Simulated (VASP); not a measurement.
# AgBr (Fm-3m) in VASP: single point with PBE

Aim: the single point of AgBr with PBE.

Everything below comes from runs of VASP 6.6.1. Logs are shortened: lines on timing, memory, paths and dates and some standing lists are left out, and cuts for length are marked.

**1. The cell of the first run**

Symmetry: Fm-3m, No. 225, cubic system. The conventional cell has a = 5.740 Å, b = 5.740 Å, c = 5.740 Å, α = 90.00°, β = 90.00°, γ = 90.00°. Ag (site symmetry m-3m) has 6 Br at 2.87 Å within 3.8 Å. Within 3.8 Å of Br (site symmetry m-3m) lie 6 Ag at 2.87 Å.

**2. Single point, PBE**

File INCAR:

```
SYSTEM = AgBr
PREC = Accurate
ENCUT = 500
EDIFF = 1E-6
ISMEAR = 0
SIGMA = 0.01
LREAL = .FALSE.
LASPH = .TRUE.
NELM = 120
ALGO = Normal
ISIF = 2
LWAVE = .FALSE.
LCHARG = .FALSE.
GGA = PE
NBANDS = 16
GGA_COMPAT = .FALSE.
```

File KPOINTS:

```
Automatic mesh
0
G
  8 8 8
  0 0 0
```

File POSCAR:

```
AgBr
1.0
    0.0000000000      2.8701500000      2.8701500000
    2.8701500000      0.0000000000      2.8701500000
    2.8701500000      2.8701500000      0.0000000000
Ag Br
1 1
Direct
    0.0000000000      0.0000000000      0.0000000000
    0.5000000000      0.5000000000      0.5000000000
```

Potentials or basis: VASP PAW PBE potentials, release 64 (Ag, Br).

Started as:

```bash
$ cat potpaw_PBE.64/Ag/POTCAR potpaw_PBE.64/Br/POTCAR > POTCAR
$ mpirun -np 1 vasp_std > vasp.out
```

OUTCAR:

```text
SYSTEM = AgBr
   PREC = Accurate
   ENCUT = 500
   EDIFF = 1E-6
   ISMEAR = 0
   LREAL = .FALSE.
   LASPH = .TRUE.
   NELM = 120
   ISIF = 2
   GGA = PE

 ion  position               nearest neighbor table
   1  0.000  0.000  0.000-   2 2.87   2 2.87   2 2.87   2 2.87   2 2.87   2 2.87
   2  0.500  0.500  0.500-   1 2.87   1 2.87   1 2.87   1 2.87   1 2.87   1 2.87

  LATTYP: Found a face centered cubic cell.
 ALAT       =     5.7403000000

  Lattice vectors:

 A1 = (   0.0000000000,   2.8701500000,   2.8701500000)
 A2 = (   2.8701500000,   0.0000000000,   2.8701500000)
 A3 = (   2.8701500000,   2.8701500000,   0.0000000000)

Analysis of symmetry for initial positions (statically):
=====================================================================
 Subroutine PRICEL returns:
 Original cell was already a primitive cell.

 Routine SETGRP: Setting up the symmetry group for a
 face centered cubic supercell.

 Subroutine GETGRP returns: Found 48 space group operations
 (whereof 48 operations were pure point group operations)
 out of a pool of 48 trial point group operations.

The static configuration has the point symmetry O_h .

Analysis of symmetry for dynamics (positions and initial velocities):
=====================================================================
 Subroutine PRICEL returns:
 Original cell was already a primitive cell.

 Routine SETGRP: Setting up the symmetry group for a
 face centered cubic supercell.

 Subroutine GETGRP returns: Found 48 space group operations
 (whereof 48 operations were pure point group operations)
 out of a pool of 48 trial point group operations.

The dynamic configuration has the point symmetry O_h .

 Subroutine INISYM returns: Found 48 space group operations
 (whereof 48 operations are pure point group operations),
 and found     1 'primitive' translations

----------------------------------------------------------------------------------------

                                     Primitive cell

  volume of cell :      47.2872

  direct lattice vectors                    reciprocal lattice vectors
     0.000000000  2.870150000  2.870150000    -0.174206923  0.174206923  0.174206923
     2.870150000  0.000000000  2.870150000     0.174206923 -0.174206923  0.174206923
     2.870150000  2.870150000  0.000000000     0.174206923  0.174206923 -0.174206923

  length of vectors
     4.059005056  4.059005056  4.059005056     0.301735242  0.301735242  0.301735242

  position of ions in fractional coordinates (direct lattice)
     0.000000000  0.000000000  0.000000000
     0.500000000  0.500000000  0.500000000

  ion indices of the primitive-cell ions
   primitive index   ion index
                 1           1
                 2           2

----------------------------------------------------------------------------------------

 KPOINTS: Automatic mesh

Automatic generation of k-mesh.
 Grid dimensions read from file:
 generate k-points for:    8    8    8

 Generating k-lattice:

  Cartesian coordinates                     Fractional coordinates (reciprocal lattice)
    -0.021775865  0.021775865  0.021775865     0.125000000  0.000000000  0.000000000
     0.021775865 -0.021775865  0.021775865     0.000000000  0.125000000  0.000000000
     0.021775865  0.021775865 -0.021775865     0.000000000  0.000000000  0.125000000

  Length of vectors
     0.037716905  0.037716905  0.037716905

  Shift w.r.t. Gamma in fractional coordinates (k-lattice)
     0.000000000  0.000000000  0.000000000

 Subroutine IBZKPT returns following result:
 ===========================================

 Found     29 irreducible k-points:

 Following reciprocal coordinates:
            Coordinates               Weight
  0.000000  0.000000  0.000000      1.000000
  0.125000  0.000000  0.000000      8.000000
  0.250000  0.000000  0.000000      8.000000
  0.375000  0.000000  0.000000      8.000000
  0.500000  0.000000  0.000000      4.000000
  0.125000  0.125000  0.000000      6.000000
[... 16 lines left out ...]
  0.500000  0.250000  0.125000     48.000000
 -0.375000  0.250000  0.125000     24.000000
 [... further k-points ...]
   k-points           NKPTS =     29   k-points in BZ     NKDIM =     29   number of bands    NBANDS=     16
   number of dos      NEDOS =    301   number of ions     NIONS =      2
   total plane-waves  NPLWV =  27000
   dimension x,y,z NGX =    30 NGY =   30 NGZ =   30
   dimension x,y,z NGXF=    60 NGYF=   60 NGZF=   60
   ions per type =               1   1
   NGX,Y,Z   is equivalent  to a cutoff of  12.29, 12.29, 12.29 a.u.
   NGXF,Y,Z  is equivalent  to a cutoff of  24.57, 24.57, 24.57 a.u.
 SYSTEM =  AgBr
   PREC   = accura    normal or accurate (medium, high low for compatibility)
   ISTART =      0    job   : 0-new  1-cont  2-samecut
   ICHARG =      2    charge: 1-file 2-atom 10-const
   ISPIN  =      1    spin polarized calculation?
   LNONCOLLINEAR =      F non collinear calculations
   LSORBIT =      F    spin-orbit coupling
   LASPH  =      T    aspherical Exc in radial PAW
   ENCUT  =  500.0 eV  36.75 Ry    6.06 a.u.   7.40  7.40  7.40*2*pi/ulx,y,z
   NELM   =    120;   NELMIN=  2; NELMDL= -5     # of ELM steps
   EDIFF  = 0.1E-05   stopping-criterion for ELM
   LREAL  =      F    real-space projection
[... 7 lines left out ...]
   TEBEG  =    0.0;   TEEND  =   0.0 temperature during run
   PSTRESS=    0.0 pullay stress
   NELECT =      18.0000    total number of electrons
   NUPDOWN=      -1.0000    fix difference up-down
   EMIN   =  10.00;   EMAX   =-10.00  energy-range for DOS
   EFERMI =   0.00;   METHOD = LEGACY
   ISMEAR =     0;   SIGMA  =   0.01  broadening in eV -4-tet -1-fermi 0-gaus
   EFERMI_NEDOS =   21; number of points for ismear=-14 and -15
   IALGO  =     38    algorithm
   IMIX   =      4    mixing-type and parameters
     AMIX     =   0.40;   BMIX     =  1.00
     AMIX_MAG =   1.60;   BMIX_MAG =  1.00
  volume/ion in A,a.u.               =      23.64       159.55
  Fermi-wavevector in a.u.,A,eV,Ry     =   1.186454  2.242074 19.152570  1.407674
  Thomas-Fermi vector in A             =   2.322627
   LORBIT       =      0    0 simple, 1 ext, 2 COOP (PROOUT), +10 PAW based schemes
   GGA     = PE    functional components
   LHFCALC =     F    Hartree Fock is set to
   AEXX    =    0.0000 exact exchange contribution
   IVDW    =     0    specifies the selected vdW correction
   LEPSILON=     F    determine dielectric tensor
   LRPA    =     F    only Hartree local field effects (RPA)
 non-spin polarized calculation
 Gauss-broadening in eV      SIGMA  =   0.01
  energy-cutoff  :      500.00
  volume of cell :       47.29
 maximum number of plane-waves:      1243
 NGX is ok and might be reduce to    30

 number of electron      18.0000002 magnetization

 Free energy of the ion-electron system (eV)
  ---------------------------------------------------
  ext. energy  EPLUGINS =         0.00000000
  ---------------------------------------------------
  free energy    TOTEN  =        -4.98322732 eV

  energy without entropy =       -4.98322732  energy(sigma->0) =       -4.98322732

 E-fermi :   3.6979     XC(G=0):  -9.8607

 val. band max:        3.6216117830   @ k =   0.5000   0.0000   0.0000
 cond. band min:       4.2929462778   @ k =   0.0000   0.0000   0.0000
 fundamental gap:      0.6713344947
 Fermi energy:         3.6979021943

 k-point     1 :       0.0000    0.0000    0.0000
  band No.  band energies     occupation
      1     -11.4607      2.00000
      2       0.8237      2.00000
      3       0.8237      2.00000
      4       0.8237      2.00000
      5       0.8239      2.00000
      6       0.8239      2.00000
[... 8 lines left out ...]
     15      15.4115      0.00000
     16      15.4115      0.00000

 k-point     2 :       0.1250    0.0000    0.0000
  band No.  band energies     occupation
      1     -11.4001      2.00000
      2       0.4243      2.00000
      3       0.4243      2.00000
      4       0.4699      2.00000
      5       0.8667      2.00000
      6       0.8667      2.00000
[... 8 lines left out ...]
     15      14.5587      0.00000
     16      14.9487      0.00000

 k-point     3 :       0.2500    0.0000    0.0000
  band No.  band energies     occupation
      1     -11.2471      2.00000
      2      -0.5333      2.00000
      3      -0.0910      2.00000
      4      -0.0910      2.00000
      5       0.9731      2.00000
      6       0.9731      2.00000
[... 8 lines left out ...]
     15      14.9822      0.00000
     16      14.9822      0.00000

 k-point     4 :       0.3750    0.0000    0.0000
  band No.  band energies     occupation
      1     -11.0835      2.00000
      2      -1.3492      2.00000
      3      -0.4360      2.00000
      4      -0.4360      2.00000
      5       1.0835      2.00000
      6       1.0835      2.00000
[... 8 lines left out ...]
     15      16.0271      0.00000
     16      16.0271      0.00000
[... 324 lines left out ...]
 k-point    22 :       0.3750    0.2500    0.1250
  band No.  band energies     occupation
      1     -11.1509      2.00000
      2      -0.9360      2.00000
      3      -0.1504      2.00000
      4       0.2243      2.00000
      5       0.9235      2.00000
      6       1.0614      2.00000
[... 8 lines left out ...]
     15      17.0556      0.00000
     16      17.6424      0.00000

 k-point    23 :       0.5000    0.2500    0.1250
  band No.  band energies     occupation
      1     -11.0322      2.00000
      2      -1.1531      2.00000
      3      -0.4348      2.00000
      4      -0.1618      2.00000
      5       1.0163      2.00000
      6       1.1355      2.00000
[... 8 lines left out ...]
     15      17.3683      0.00000
     16      17.6575      0.00000

 k-point    24 :      -0.3750    0.2500    0.1250
  band No.  band energies     occupation
      1     -10.9814      2.00000
      2      -1.2213      2.00000
      3      -0.4660      2.00000
      4      -0.4355      2.00000
      5       1.0819      2.00000
      6       1.1377      2.00000
[... 8 lines left out ...]
     15      16.2249      0.00000
     16      17.9425      0.00000

 [... further k-points ...]

------------------------ aborting loop because EDIFF is reached ----------------------------------------

  FORCE on cell =-STRESS in cart. coord.  units (eV):
  Direction    XX          YY          ZZ          XY          YZ          ZX
  --------------------------------------------------------------------------------------
  -------------------------------------------------------------------------------------
  Total        0.6740175      0.6740175      0.6740175      0.0000000     -0.0000000      0.0000000
  in kB       22.8369441     22.8369441     22.8369441      0.0000000     -0.0000000      0.0000000
  external PRESSURE =      22.8369441 kB  Pullay stress =       0.0000000 kB

 VOLUME and BASIS-vectors are now :
 -----------------------------------------------------------------------------
  energy-cutoff  :      500.00
  volume of cell :       47.29
      direct lattice vectors                 reciprocal lattice vectors
     0.000000000  2.870150000  2.870150000    -0.174206923  0.174206923  0.174206923
     2.870150000  0.000000000  2.870150000     0.174206923 -0.174206923  0.174206923
     2.870150000  2.870150000  0.000000000     0.174206923  0.174206923 -0.174206923

 POSITION                                       TOTAL-FORCE (eV/Angst)
 -----------------------------------------------------------------------------------
      0.00000      0.00000      0.00000         0.000000     -0.000000      0.000000
      2.87015      2.87015      2.87015        -0.000000      0.000000     -0.000000
 -----------------------------------------------------------------------------------
    total drift:                               -0.000000      0.000000      0.000000

  FREE ENERGIE OF THE ION-ELECTRON SYSTEM (eV)
  ---------------------------------------------------
  free  energy   TOTEN  =        -4.9832273159 eV

  energy  without entropy=       -4.9832273159  energy(sigma->0) =       -4.98322732
```

It took 23 s on 1 thread of Intel Xeon 6975P-C (Granite Rapids), shared host; peak memory 0.18 GiB.

What came out:

```
Free energy            : -4.9832 eV
Pressure               : 2.3 GPa
Band gap on the k mesh : 0.67 eV (least direct gap 2.61 eV)
```

Levels at points of the mesh, in eV from the valence-band top:
```
           k point  band 7  band 8  band 9  band 10  band 11  band 12
(0.00, 0.00, 0.00)   -1.93   -1.93   -1.93     0.67     9.91     9.91
(0.50, 0.00, 0.00)   -2.15    0.00    0.00     3.73     6.59     6.76
(0.50, 0.50, 0.00)   -2.39   -2.39   -2.29     1.60     7.05     9.06
```

Caveat: semilocal functionals underestimate gaps, and a narrow one can read as zero.
